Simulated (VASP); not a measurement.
# AlAs (F-43m) in VASP: elastic constants with r2SCAN

Aim: the elastic constants of AlAs with r2SCAN.

All numbers are computed with VASP 6.6.1; they aren't measurements. Logs are shortened: lines on timing, memory, paths and dates and some standing lists are left out, and cuts for length are marked.

### Step 1. The cell of the first run

It takes space group F-43m (No. 216, cubic). Conventional cell: a = 5.655 Å, b = 5.655 Å, c = 5.655 Å, α = 90.00°, β = 90.00°, γ = 90.00°. Within 3.2 Å of Al (site symmetry -43m) lie 4 As at 2.45 Å. As (site symmetry -43m) has 4 Al at 2.45 Å within 3.2 Å.

### Step 2. Elastic constants, r2SCAN

INCAR reads:

```
ALGO     = Normal         # electronic algorithm
EDIFF    = 1E-8           # SCF threshold, eV
ENCUT    = 550            # plane-wave cutoff, eV
GGA_COMPAT= F            
IBRION   = 6              # ionic algorithm
ISIF     = 3              # what is computed and relaxed
ISMEAR   = 0              # smearing method
LASPH    = T              # aspherical terms in the spheres
LCHARG   = F              # write CHGCAR
LMIXTAU  = T            
LREAL    = F              # projectors in reciprocal space
LWAVE    = F              # write WAVECAR
METAGGA  = R2SCAN         # meta-GGA
NBANDS   = 11             # bands
NELM     = 120            # most SCF steps
NFREE    = 2            
NSW      = 1              # ionic steps
POTIM    = 0.015          # step
PREC     = Accurate       # precision mode
SIGMA    = 0.01           # smearing width, eV
```

KPOINTS reads:

```
k-points
0
Gamma
  8 8 8
```

POSCAR reads:

```
AlAs
1.0
    0.0000000000      2.8273802572      2.8273802572
    2.8273802572      0.0000000000      2.8273802572
    2.8273802572      2.8273802572      0.0000000000
Al As
1 1
Direct
    0.0000000000      0.0000000000      0.0000000000
    0.7500000000      0.7500000000      0.7500000000
```

Potentials or basis: VASP PAW PBE potentials, release 64 (Al, As).

On the command line:

```bash
$ cat potpaw_PBE.64/Al/POTCAR potpaw_PBE.64/As/POTCAR > POTCAR
$ mpirun -np 1 vasp_std > vasp.out
```

OUTCAR:

```text
EDIFF = 1E-8
   ENCUT = 550
   IBRION = 6
   ISIF = 3
   ISMEAR = 0
   LASPH = T
   LREAL = F
   METAGGA = R2SCAN
   NELM = 120
   NFREE = 2
   NSW = 1
   POTIM = 0.015
   PREC = Accurate

 ion  position               nearest neighbor table
   1  0.000  0.000  0.000-   2 2.45   2 2.45   2 2.45   2 2.45
   2  0.750  0.750  0.750-   1 2.45   1 2.45   1 2.45   1 2.45

  LATTYP: Found a face centered cubic cell.
 ALAT       =     5.6547605144

  Lattice vectors:

 A1 = (   0.0000000000,   2.8273802572,   2.8273802572)
 A2 = (   2.8273802572,   0.0000000000,   2.8273802572)
 A3 = (   2.8273802572,   2.8273802572,   0.0000000000)

Analysis of symmetry for initial positions (statically):
=====================================================================
 Subroutine PRICEL returns:
 Original cell was already a primitive cell.

 Routine SETGRP: Setting up the symmetry group for a
 face centered cubic supercell.

 Subroutine GETGRP returns: Found 24 space group operations
 (whereof 24 operations were pure point group operations)
 out of a pool of 48 trial point group operations.

The static configuration has the point symmetry T_d .

Analysis of symmetry for dynamics (positions and initial velocities):
=====================================================================
 Subroutine PRICEL returns:
 Original cell was already a primitive cell.

 Routine SETGRP: Setting up the symmetry group for a
 face centered cubic supercell.

 Subroutine GETGRP returns: Found 24 space group operations
 (whereof 24 operations were pure point group operations)
 out of a pool of 48 trial point group operations.

The dynamic configuration has the point symmetry T_d .

 Subroutine INISYM returns: Found 24 space group operations
 (whereof 24 operations are pure point group operations),
 and found     1 'primitive' translations

----------------------------------------------------------------------------------------

                                     Primitive cell

  volume of cell :      45.2046

  direct lattice vectors                    reciprocal lattice vectors
     0.000000000  2.827380257  2.827380257    -0.176842149  0.176842149  0.176842149
     2.827380257  0.000000000  2.827380257     0.176842149 -0.176842149  0.176842149
     2.827380257  2.827380257  0.000000000     0.176842149  0.176842149 -0.176842149

  length of vectors
     3.998519506  3.998519506  3.998519506     0.306299587  0.306299587  0.306299587

  position of ions in fractional coordinates (direct lattice)
     0.000000000  0.000000000  0.000000000
     0.750000000  0.750000000  0.750000000

  ion indices of the primitive-cell ions
   primitive index   ion index
                 1           1
                 2           2

----------------------------------------------------------------------------------------

 KPOINTS: k-points

Automatic generation of k-mesh.
 Grid dimensions read from file:
 generate k-points for:    8    8    8

 Generating k-lattice:
[... 109 lines left out ...]
  free energy    TOTEN  =       -22.69396303 eV

  energy without entropy =      -22.69396303  energy(sigma->0) =      -22.69396303

------------------------ aborting loop because EDIFF is reached ----------------------------------------

  FORCE on cell =-STRESS in cart. coord.  units (eV):
  Direction    XX          YY          ZZ          XY          YZ          ZX
  --------------------------------------------------------------------------------------
  -------------------------------------------------------------------------------------
  Total        0.2593317      0.2593317      0.2593317     -0.0000000      0.0000000     -0.0000000
  in kB        9.1914395      9.1914395      9.1914395     -0.0000000      0.0000000     -0.0000000
  external PRESSURE =       9.1914395 kB  Pullay stress =       0.0000000 kB
[... 89 lines left out ...]
  FREE ENERGIE OF THE ION-ELECTRON SYSTEM (eV)
  ---------------------------------------------------
  free  energy   TOTEN  =       -22.6862664331 eV

  energy  without entropy=      -22.6862664331  energy(sigma->0) =      -22.68626643

[... ionic steps 4 to 14 ...]

--------------------------------------- Ionic step       15  -------------------------------------------

 number of electron       8.0000001 magnetization

------------------------ aborting loop because EDIFF is reached ----------------------------------------
[... 67 lines left out ...]
--------------------------------------- Ionic step       17  -------------------------------------------

 number of electron       8.0000000 magnetization

 Free energy of the ion-electron system (eV)
  ---------------------------------------------------
  ext. energy  EPLUGINS =         0.00000000
  ---------------------------------------------------
  free energy    TOTEN  =       -22.69287675 eV

  energy without entropy =      -22.69287675  energy(sigma->0) =      -22.69287675

 E-fermi :   3.8393     XC(G=0):  -9.4617

 val. band max:        3.7355104978   @ k =   0.0000   0.0000   0.0000
 cond. band min:       5.4780446570   @ k =   0.0000   0.5000   0.5000
 fundamental gap:      1.7425341592
 Fermi energy:         3.8393469916

 k-point     1 :       0.0000    0.0000    0.0000
  band No.  band energies     occupation
      1      -8.6458      2.00000
      2       3.6485      2.00000
      3       3.6927      2.00000
      4       3.7355      2.00000
      5       6.4278      0.00000
      6       8.3897      0.00000
      7       8.4092      0.00000
      8       8.4300      0.00000
      9      13.2196      0.00000
     10      13.2206      0.00000
     11      13.4581      0.00000
[... 309 lines left out ...]
 k-point    24 :      -0.3750    0.2500    0.1250
  band No.  band energies     occupation
      1      -6.8797      2.00000
      2      -1.6650      2.00000
      3       0.9542      2.00000
      4       2.0888      2.00000
      5       7.8049      0.00000
      6       8.3874      0.00000
      7      10.9447      0.00000
      8      11.9361      0.00000
      9      12.7549      0.00000
     10      15.4775      0.00000
     11      16.8833      0.00000

 [... further k-points ...]

------------------------ aborting loop because EDIFF is reached ----------------------------------------

  FORCE on cell =-STRESS in cart. coord.  units (eV):
  Direction    XX          YY          ZZ          XY          YZ          ZX
  --------------------------------------------------------------------------------------
  -------------------------------------------------------------------------------------
  Total        0.2593097      0.2621859      0.2621859      0.0000000     -0.1205247      0.0000000
  in kB        9.1906592      9.2926008      9.2926008      0.0000000     -4.2717325      0.0000000
  external PRESSURE =       9.2586203 kB  Pullay stress =       0.0000000 kB
[... 17 lines left out ...]
  FREE ENERGIE OF THE ION-ELECTRON SYSTEM (eV)
  ---------------------------------------------------
  free  energy   TOTEN  =       -22.6928767482 eV

  energy  without entropy=      -22.6928767482  energy(sigma->0) =      -22.69287675

 INTERNAL STRAIN TENSORS FROM STRAINED CELLS
 ============================================

 INTERNAL STRAIN TENSOR FOR ION    1 for displacements in x,y,z  (eV/Angst):
          X           Y           Z          XY          YZ          ZX
  --------------------------------------------------------------------------------
  x    -0.00000     0.00000    -0.00000     0.00000    -8.06313     0.00000
  y     0.00000     0.00000     0.00000     0.00000     0.00000    -8.06332
  z    -0.00000     0.00000     0.00000    -8.06294     0.00000     0.00000

 INTERNAL STRAIN TENSORS FROM DISPLACED ATOMS
 ============================================

 INTERNAL STRAIN TENSOR FOR ION    1 for displacements in x,y,z  (eV/Angst):
          X           Y           Z          XY          YZ          ZX
  --------------------------------------------------------------------------------
  x    -0.00000     0.00000     0.00000     0.00000    -8.07637     0.00000
  y     0.00000     0.00000     0.00000     0.00000     0.00000    -8.07637
  z     0.00000     0.00000     0.00000    -8.07637     0.00000     0.00000

 INTERNAL STRAIN TENSOR FOR ION    2 for displacements in x,y,z  (eV/Angst):
          X           Y           Z          XY          YZ          ZX
  --------------------------------------------------------------------------------
  x     0.00000     0.00000     0.00000     0.00000     8.03490     0.00000
  y     0.00000     0.00000     0.00000     0.00000     0.00000     8.03490
  z     0.00000     0.00000     0.00000     8.03490     0.00000     0.00000

 Eigenvectors and eigenvalues of the dynamical matrix
 ----------------------------------------------------

   1 f  =   10.922804 THz    68.629999 2PiTHz  364.345507 cm-1    45.173065 meV
             X         Y         Z           dx          dy          dz
      0.000000  0.000000  0.000000     0.000000    0.858380    0.000000
      4.241070  4.241070  4.241070     0.000000   -0.513014    0.000000
[... 21 lines left out ...]
   6 f/i=    0.019679 THz     0.123649 2PiTHz    0.656430 cm-1     0.081387 meV
             X         Y         Z           dx          dy          dz
      0.000000  0.000000  0.000000     0.000000    0.000000   -0.513014
      4.241070  4.241070  4.241070     0.000000    0.000000   -0.858380

--------------------------------------------------------------------------------------------------------

 ELASTIC MODULI CONTR FROM IONIC RELAXATION (kBar)
 Direction    XX          YY          ZZ          XY          YZ          ZX
 --------------------------------------------------------------------------------
 XX          -0.0000     -0.0000      0.0000     -0.0000     -0.0000      0.0000
 YY          -0.0000     -0.0000      0.0000     -0.0000     -0.0000      0.0000
 ZZ           0.0000      0.0000      0.0000      0.0000      0.0000      0.0000
 XY          -0.0000     -0.0000      0.0000   -237.9674     -0.0000     -0.0000
 YZ          -0.0000     -0.0000      0.0000     -0.0000   -237.9674      0.0000
 ZX           0.0000      0.0000      0.0000     -0.0000      0.0000   -237.9674
 --------------------------------------------------------------------------------

 TOTAL ELASTIC MODULI (kBar)
 Direction    XX          YY          ZZ          XY          YZ          ZX
 --------------------------------------------------------------------------------
 XX        1202.6376    589.9568    589.9568      0.0000     -0.0000      0.0000
 YY         589.9568   1202.6376    589.9568      0.0000     -0.0000      0.0000
 ZZ         589.9568    589.9568   1202.6376     -0.0000     -0.0000      0.0000
 XY           0.0000      0.0000     -0.0000    592.2935     -0.0000     -0.0000
 YZ          -0.0000     -0.0000     -0.0000     -0.0000    592.2935      0.0000
 ZX           0.0000      0.0000      0.0000     -0.0000      0.0000    592.2935
 --------------------------------------------------------------------------------
```

Run time: 61 min. Hardware: 1 thread of Oxide Virtual Turin-like, shared host; peak memory 0.28 GiB.

What came out:

- Elastic constants C11, C12, C44: 121, 60, 59 GPa
- Voigt bulk modulus: 80 GPa
- Highest phonon frequency at Γ, LO-TO splitting left out: 364 cm⁻¹

Phonon frequencies in cm⁻¹ (negative: imaginary):
```
              q point           frequencies
(0.000, 0.000, 0.000)  -1 -1 -1 364 364 364
```

Elastic tensor in Voigt notation (GPa, in the Cartesian axes of the cell as first typed):
```
121  60  60   0   0   0
 60 121  60   0   0   0
 60  60 121   0   0   0
  0   0   0  59   0   0
  0   0   0   0  59   0
  0   0   0   0   0  59
```

Clamped-ion elastic tensor (GPa):
```
121  60  60   0   0   0
 60 121  60   0   0   0
 60  60 121   0   0   0
  0   0   0  83   0   0
  0   0   0   0  83   0
  0   0   0   0   0  83
```

Note on the elastic constants: the cell is under a pressure of 0.92 GPa, the mean of the first three numbers on OUTCAR's first "in kB" line. By the convention of its IBRION = 6 tables, VASP leaves the pressure out of the nine constants of the upper-left block (C11, C12, …, C33). The slopes of stress against strain, which give the moduli and decide stability, include it. So 0.92 GPa was added to those nine, and the others, such as C44, are unchanged. That makes C11 121 GPa in place of 120, and the Voigt bulk modulus 80 GPa in place of 79. The table in the OUTCAR excerpt is as VASP printed it.

Caveat: the PAW data sets were made with another functional, which shifts forces and pressure a little.
